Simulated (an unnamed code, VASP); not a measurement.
**KF in VASP and in the unnamed code**

The input INCAR:

```
PREC = Accurate
ENCUT = 600
EDIFF = 1E-6
ISMEAR = 0
SIGMA = 0.02
LREAL = False
LASPH = True
NELM = 120
ALGO = Normal
ISIF = 2
LWAVE = False
LCHARG = False
GGA = PE
NBANDS = 15
GGA_COMPAT = False
```

KPOINTS

```
regular mesh
0
Gamma
  8 8 8
```

The input POSCAR:

```
KF
1.0
    0.0000000000      2.6540197425      2.6540197425
    2.6540197425      0.0000000000      2.6540197425
    2.6540197425      2.6540197425      0.0000000000
K F
1 1
Direct
    0.0000000000      0.0000000000      0.0000000000
    0.5000000000      0.5000000000      0.5000000000
```

Input for the unnamed code:

```yaml
crystal:
  lattice:
    - [0.0, 2.6540197425, 2.6540197425]
    - [2.6540197425, 0.0, 2.6540197425]
    - [2.6540197425, 2.6540197425, 0.0]
  atoms:
    - { symbol: K, position: [0.0, 0.0, 0.0] }
    - { symbol: F, position: [0.5, 0.5, 0.5] }
basis:
  ecutwfc: 420
  xc_grid: 1
kpoints:
  mp_grid: { grid: [8, 8, 8] }
hamiltonian:
  xc: pbe
scf:
  occupations: { method: gaussian, width: 0.02 }
output:
  forces: true
  eigenvalues: true
  stress: true
```

Alike in both runs: task single point; functional PBE; k mesh 8 × 8 × 8; occupations gaussian, width 0.02 eV; no spin polarisation.

|  | VASP | unnamed code |
| --- | --- | --- |
| version | VASP 6.6.1 | unnamed code |
| potentials or method | VASP PAW PBE potentials, release 64 (K_sv, F) | scalar-relativistic, plane waves, PAW |
| plane-wave cutoff (eV) | 600 | 420 |
| valence electrons in the cell | 16 | 16 |

|  | VASP | unnamed code | unnamed code less VASP |
| --- | --- | --- | --- |
| gap on the k mesh at the Fermi level (eV) | 6.27 | 6.29 | +0.015 |
| pressure (GPa) | 2.2 | 2.1 | -0.02 |

With one functional, cell and mesh, what is left measures potentials, basis and numerics.

How long it took:

- unnamed code: 0.49 s of wall time on 1 thread of an Intel Xeon 6975P-C (Granite Rapids), started by `dft run input.yaml --threads 1 --pin off --max-ram 2560MiB --backend cpu --events-out ev --progress --plain --runs-dir out`.

Each time is that of a single run on a host shared with other jobs, which can slow it. A run may also have computed things that aren't shown. The unnamed code was a development build. These times show the scale of the cost.
